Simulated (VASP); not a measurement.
# ZrH2 (Fm-3m) in VASP: single point with LDA

Aim: the single point of ZrH2 with LDA.

Program: VASP 6.6.1. These are calculated values, not measurements. Logs are shortened: lines on timing, memory, paths and dates and some standing lists are left out, and cuts for length are marked.

**1. The cell of the first run**

It takes space group Fm-3m (No. 225, cubic). Conventional cell: a = 4.818 Å, b = 4.818 Å, c = 4.818 Å, α = 90.00°, β = 90.00°, γ = 90.00°. Within 2.8 Å of Zr (site symmetry m-3m) lie 8 H at 2.09 Å. Within 2.8 Å of H (site symmetry -43m) lie 4 Zr at 2.09 Å and 6 H at 2.41 Å.

**2. Single point, LDA**

File INCAR:

```
ALGO = Normal
EDIFF = 1E-6
ENCUT = 500
GGA = CA
GGA_COMPAT = False
ISIF = 2
ISMEAR = 1
LASPH = True
LCHARG = False
LREAL = False
LWAVE = False
NBANDS = 14
NELM = 120
PREC = Accurate
SIGMA = 0.1
```

File KPOINTS:

```
k-points
0
Gamma
  7 7 7
```

File POSCAR:

```
ZrH2
1.0
    0.0000000000      2.4092250000      2.4092250000
    2.4092250000      0.0000000000      2.4092250000
    2.4092250000      2.4092250000      0.0000000000
Zr H
1 2
Direct
    0.0000000000      0.0000000000      0.0000000000
    0.7500000000      0.7500000000      0.7500000000
    0.2500000000      0.2500000000      0.2500000000
```

Potentials or basis: VASP PAW LDA potentials, release 64 (Zr_sv, H).

Run with:

```console
$ cat potpaw_LDA.64/Zr_sv/POTCAR potpaw_LDA.64/H/POTCAR > POTCAR
$ mpirun -np 1 vasp_std > vasp.out
```

OUTCAR:

```text
EDIFF = 1E-6
   ENCUT = 500
   GGA = CA
   ISIF = 2
   ISMEAR = 1
   LASPH = True
   LREAL = False
   NELM = 120
   PREC = Accurate

 ion  position               nearest neighbor table
   1  0.000  0.000  0.000-   2 2.09   2 2.09   2 2.09   2 2.09   3 2.09   3 2.09   3 2.09   3 2.09

   2  0.750  0.750  0.750-   1 2.09   1 2.09   1 2.09   1 2.09
   3  0.250  0.250  0.250-   1 2.09   1 2.09   1 2.09   1 2.09

  LATTYP: Found a face centered cubic cell.
 ALAT       =     4.8184500000

  Lattice vectors:

 A1 = (   0.0000000000,   2.4092250000,   2.4092250000)
 A2 = (   2.4092250000,   0.0000000000,   2.4092250000)
 A3 = (   2.4092250000,   2.4092250000,   0.0000000000)

Analysis of symmetry for initial positions (statically):
=====================================================================
 Subroutine PRICEL returns:
 Original cell was already a primitive cell.

 Routine SETGRP: Setting up the symmetry group for a
 face centered cubic supercell.

 Subroutine GETGRP returns: Found 48 space group operations
 (whereof 48 operations were pure point group operations)
 out of a pool of 48 trial point group operations.

The static configuration has the point symmetry O_h .

Analysis of symmetry for dynamics (positions and initial velocities):
=====================================================================
 Subroutine PRICEL returns:
 Original cell was already a primitive cell.

 Routine SETGRP: Setting up the symmetry group for a
 face centered cubic supercell.

 Subroutine GETGRP returns: Found 48 space group operations
 (whereof 48 operations were pure point group operations)
 out of a pool of 48 trial point group operations.

The dynamic configuration has the point symmetry O_h .

 Subroutine INISYM returns: Found 48 space group operations
 (whereof 48 operations are pure point group operations),
 and found     1 'primitive' translations

----------------------------------------------------------------------------------------

                                     Primitive cell

  volume of cell :      27.9680

  direct lattice vectors                    reciprocal lattice vectors
     0.000000000  2.409225000  2.409225000    -0.207535618  0.207535618  0.207535618
     2.409225000  0.000000000  2.409225000     0.207535618 -0.207535618  0.207535618
     2.409225000  2.409225000  0.000000000     0.207535618  0.207535618 -0.207535618

  length of vectors
     3.407158670  3.407158670  3.407158670     0.359462235  0.359462235  0.359462235

  position of ions in fractional coordinates (direct lattice)
     0.000000000  0.000000000  0.000000000
     0.750000000  0.750000000  0.750000000
     0.250000000  0.250000000  0.250000000

  ion indices of the primitive-cell ions
   primitive index   ion index
                 1           1
                 2           2
                 3           3

----------------------------------------------------------------------------------------

 KPOINTS: k-points

Automatic generation of k-mesh.
 Grid dimensions read from file:
 generate k-points for:    7    7    7

 Generating k-lattice:

  Cartesian coordinates                     Fractional coordinates (reciprocal lattice)
    -0.029647945  0.029647945  0.029647945     0.142857143  0.000000000  0.000000000
     0.029647945 -0.029647945  0.029647945     0.000000000  0.142857143  0.000000000
     0.029647945  0.029647945 -0.029647945     0.000000000  0.000000000  0.142857143

  Length of vectors
     0.051351748  0.051351748  0.051351748

  Shift w.r.t. Gamma in fractional coordinates (k-lattice)
     0.000000000  0.000000000  0.000000000

 Subroutine IBZKPT returns following result:
 ===========================================

 Found     20 irreducible k-points:

 Following reciprocal coordinates:
            Coordinates               Weight
  0.000000  0.000000  0.000000      1.000000
  0.142857  0.000000  0.000000      8.000000
  0.285714  0.000000  0.000000      8.000000
  0.428571  0.000000  0.000000      8.000000
  0.142857  0.142857  0.000000      6.000000
  0.285714  0.142857  0.000000     24.000000
[... 12 lines left out ...]
 -0.428571  0.428571  0.142857     24.000000
 -0.285714  0.428571  0.142857     24.000000
   k-points           NKPTS =     20   k-points in BZ     NKDIM =     20   number of bands    NBANDS=     14
   number of dos      NEDOS =    301   number of ions     NIONS =      3
   total plane-waves  NPLWV =  21952
   dimension x,y,z NGX =    28 NGY =   28 NGZ =   28
   dimension x,y,z NGXF=    56 NGYF=   56 NGZF=   56
   ions per type =               1   2
   NGX,Y,Z   is equivalent  to a cutoff of  13.66, 13.66, 13.66 a.u.
   NGXF,Y,Z  is equivalent  to a cutoff of  27.32, 27.32, 27.32 a.u.
 SYSTEM =  unknown system
   PREC   = accura    normal or accurate (medium, high low for compatibility)
   ISTART =      0    job   : 0-new  1-cont  2-samecut
   ICHARG =      2    charge: 1-file 2-atom 10-const
   ISPIN  =      1    spin polarized calculation?
   LNONCOLLINEAR =      F non collinear calculations
   LSORBIT =      F    spin-orbit coupling
   LASPH  =      T    aspherical Exc in radial PAW
   ENCUT  =  500.0 eV  36.75 Ry    6.06 a.u.   6.21  6.21  6.21*2*pi/ulx,y,z
   NELM   =    120;   NELMIN=  2; NELMDL= -5     # of ELM steps
   EDIFF  = 0.1E-05   stopping-criterion for ELM
   LREAL  =      F    real-space projection
   EDIFFG = 0.1E-04   stopping-criterion for IOM
   NSW    =      0    number of steps for IOM
   IBRION =     -1    ionic relax: 0-MD 1-quasi-New 2-CG
   NFREE  =      0    steps in history (QN), initial steepest desc. (CG)
   ISIF   =      2    stress and relaxation
   ISYM   =      2    0-nonsym 1-usesym 2-fastsym
   POTIM  = 0.5000    time-step for ionic-motion
   TEBEG  =    0.0;   TEEND  =   0.0 temperature during run
   PSTRESS=    0.0 pullay stress
   NELECT =      14.0000    total number of electrons
   NUPDOWN=      -1.0000    fix difference up-down
   EMIN   =  10.00;   EMAX   =-10.00  energy-range for DOS
   EFERMI =   0.00;   METHOD = LEGACY
   ISMEAR =     1;   SIGMA  =   0.10  broadening in eV -4-tet -1-fermi 0-gaus
   EFERMI_NEDOS =   21; number of points for ismear=-14 and -15
   IALGO  =     38    algorithm
   IMIX   =      4    mixing-type and parameters
     AMIX     =   0.40;   BMIX     =  1.00
     AMIX_MAG =   1.60;   BMIX_MAG =  1.00
  volume/ion in A,a.u.               =       9.32        62.91
  Fermi-wavevector in a.u.,A,eV,Ry     =   1.299861  2.456381 22.988919  1.689638
  Thomas-Fermi vector in A             =   2.431097
   LORBIT       =      0    0 simple, 1 ext, 2 COOP (PROOUT), +10 PAW based schemes
   GGA     = CA    functional components
   LHFCALC =     F    Hartree Fock is set to
   AEXX    =    0.0000 exact exchange contribution
   IVDW    =     0    specifies the selected vdW correction
   LEPSILON=     F    determine dielectric tensor
   LRPA    =     F    only Hartree local field effects (RPA)
 non-spin polarized calculation
 Methfessel and Paxton  Order N= 1 SIGMA  =   0.10
  energy-cutoff  :      500.00
  volume of cell :       27.97
 maximum number of plane-waves:       725
 NGX is ok and might be reduce to    28

 number of electron      14.0000000 magnetization

 Free energy of the ion-electron system (eV)
  ---------------------------------------------------
  ext. energy  EPLUGINS =         0.00000000
  ---------------------------------------------------
  free energy    TOTEN  =       -18.25324812 eV

  energy without entropy =      -18.25358501  energy(sigma->0) =      -18.25336042

 E-fermi :   8.1481     XC(G=0): -11.3566

 val. band max:        8.1208233613   @ k =  -0.1429   0.1429   0.0000
 cond. band min:       8.2191739312   @ k =   0.2857   0.0000   0.0000
 fundamental gap:      0.0983505699
 Fermi energy:         8.1480523981

 k-point     1 :       0.0000    0.0000    0.0000
  band No.  band energies     occupation
      1     -40.7937      2.00000
      2     -18.6988      2.00000
      3     -18.6988      2.00000
      4     -18.6988      2.00000
      5      -1.3441      2.00000
      6       7.0008      2.00000
      7       7.8322      2.00007
      8       7.8322      2.00007
      9       7.8322      2.00007
     10      10.4035      0.00000
     11      10.4035      0.00000
     12      19.1861      0.00000
     13      20.4350      0.00000
     14      20.4350      0.00000

 k-point     2 :       0.1429    0.0000    0.0000
  band No.  band energies     occupation
      1     -40.7792      2.00000
      2     -18.8294      2.00000
      3     -18.7143      2.00000
      4     -18.7143      2.00000
      5      -0.8573      2.00000
      6       5.0392      2.00000
      7       8.0649      1.99513
      8       8.0649      1.99513
      9      10.2138      0.00000
     10      10.2138      0.00000
     11      10.3918      0.00000
     12      17.0483      0.00000
     13      21.4625      0.00000
     14      21.4625      0.00000

 k-point     3 :       0.2857    0.0000    0.0000
  band No.  band energies     occupation
      1     -40.7465      2.00000
      2     -19.1116      2.00000
      3     -18.7491      2.00000
      4     -18.7491      2.00000
      5       0.2219      2.00000
      6       3.7194      2.00000
      7       8.2192      0.07254
      8       8.2192      0.07254
      9      10.4955      0.00000
     10      10.4955      0.00000
     11      12.7500      0.00000
     12      16.0042      0.00000
     13      19.0688      0.00000
     14      22.6294      0.00000
[... 256 lines left out ...]
 k-point    19 :      -0.4286    0.4286    0.1429
  band No.  band energies     occupation
      1     -40.6949      2.00000
      2     -19.2551      2.00000
      3     -18.9870      2.00000
      4     -18.9031      2.00000
      5       2.1404      2.00000
      6       2.9312      2.00000
      7       5.7325      2.00000
      8      10.1598      0.00000
      9      11.4200      0.00000
     10      12.4799      0.00000
     11      14.7187      0.00000
     12      14.8988      0.00000
     13      17.6168      0.00000
     14      18.6664      0.00000

 k-point    20 :      -0.2857    0.4286    0.1429
  band No.  band energies     occupation
      1     -40.6927      2.00000
      2     -19.1655      2.00000
      3     -19.1130      2.00000
      4     -18.8940      2.00000
      5       2.3407      2.00000
      6       2.8679      2.00000
      7       6.0056      2.00000
      8       9.4564     -0.00000
      9      11.4658      0.00000
     10      13.0003      0.00000
     11      13.6712      0.00000
     12      15.1523      0.00000
     13      17.8170      0.00000
     14      19.6154      0.00000

------------------------ aborting loop because EDIFF is reached ----------------------------------------

  FORCE on cell =-STRESS in cart. coord.  units (eV):
  Direction    XX          YY          ZZ          XY          YZ          ZX
  --------------------------------------------------------------------------------------
  -------------------------------------------------------------------------------------
  Total       -1.2063776     -1.2063776     -1.2063776      0.0000000     -0.0000000      0.0000000
  in kB      -69.1085504    -69.1085504    -69.1085504      0.0000000     -0.0000000      0.0000000
  external PRESSURE =     -69.1085504 kB  Pullay stress =       0.0000000 kB

 VOLUME and BASIS-vectors are now :
 -----------------------------------------------------------------------------
  energy-cutoff  :      500.00
  volume of cell :       27.97
      direct lattice vectors                 reciprocal lattice vectors
     0.000000000  2.409225000  2.409225000    -0.207535618  0.207535618  0.207535618
     2.409225000  0.000000000  2.409225000     0.207535618 -0.207535618  0.207535618
     2.409225000  2.409225000  0.000000000     0.207535618  0.207535618 -0.207535618

 POSITION                                       TOTAL-FORCE (eV/Angst)
 -----------------------------------------------------------------------------------
      0.00000      0.00000      0.00000         0.000000      0.000000     -0.000000
      3.61384      3.61384      3.61384        -0.000000     -0.000000     -0.000000
      1.20461      1.20461      1.20461         0.000000      0.000000      0.000000
 -----------------------------------------------------------------------------------
    total drift:                               -0.000000     -0.000000      0.000000

  FREE ENERGIE OF THE ION-ELECTRON SYSTEM (eV)
  ---------------------------------------------------
  free  energy   TOTEN  =       -18.2532481207 eV

  energy  without entropy=      -18.2535850124  energy(sigma->0) =      -18.25336042
```

It took 6.6 s on 1 thread of Intel Xeon 8481C, shared host; peak memory 0.14 GiB.

What came out:

```yaml
Free_energy: -18.2532 eV
Pressure: -6.9 GPa
Band_gap_on_the_k_mesh: zero (bands 7 and 8 overlap by 0.43 eV)
```

Levels at points of the mesh, in eV from the Fermi level:
```
           k point  band 4  band 5  band 6  band 7  band 8  band 9  band 10  band 11
(0.00, 0.00, 0.00)  -26.85   -9.49   -1.15   -0.32   -0.32   -0.32     2.26     2.26
```

Caveat: the cell stands under tension.

The gap in the log of VASP goes by the Fermi energy; the results here count the filled bands.